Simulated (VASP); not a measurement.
Wanted: the native input for a VASP 6.6.1 run.

| Item | Value |
| --- | --- |
| Task | single point |
| Functional | PBEsol |
| Potentials or basis | VASP PAW PBE potentials, release 64 (Sc_sv, Al) |
| Cutoff | 520 eV |
| k mesh | 12 × 12 × 12 |
| Occupations | gaussian, width 0.15 eV |
| Spin | no spin polarisation |
| Dipole correction | no |
| Further INCAR settings | ALGO = Fast; EDIFF = 1e-07; NBANDS = 18 |

The structure of ScAl3 lies in POSCAR:

```
ScAl3
1.0
    4.1934375748      0.0000000000      0.0000000000
    0.0000000000      3.9491596578      0.0000000000
    0.0000000000      0.0000000000      4.0712986163
Sc Al
1 3
Direct
    0.0000000000      0.0000000000      0.0000000000
    0.5000000000      0.0000000000      0.5000000000
    0.0000000000      0.5000000000      0.5000000000
    0.5000000000      0.5000000000      0.0000000000
```

This cell differs from its parent crystal: strain +0.0300 x Voigt [1, -1, 0, 0, 0, 0].

These files were run (other wordings do the same):

INCAR

```
PREC = Accurate ; ENCUT = 520
EDIFF = 1E-7 ; ISMEAR = 0
SIGMA = 0.15 ; LREAL = F
LASPH = T ; NELM = 60
ALGO = Fast ; ISIF = 2
LWAVE = F ; LCHARG = F
GGA = PS ; NBANDS = 18
```

KPOINTS

```
regular mesh
0
Gamma
  12 12 12
```

Potentials or basis: VASP PAW PBE potentials, release 64 (Sc_sv, Al).

Run with:

```sh
$ cat potpaw_PBE.64/Sc_sv/POTCAR potpaw_PBE.64/Al/POTCAR > POTCAR
$ mpirun -np 1 vasp_std > vasp.out
```

It gave:

```yaml
Pressure: 0.4 GPa
Band_gap_on_the_k_mesh: zero (bands 10 and 11 overlap by 3.77 eV)
```

Caveat: the cell differs from its parent crystal (strain +0.0300 x Voigt [1, -1, 0, 0, 0, 0]); the stress differs along the axes, from -4 to 5 GPa; the PAW data sets were made with another functional, which shifts forces and pressure a little.

Wall time 4.7 min on 1 thread of AMD EPYC 9R45 96-Core Processor (Zen 5), with other jobs on the host, peak memory 0.44 GiB.
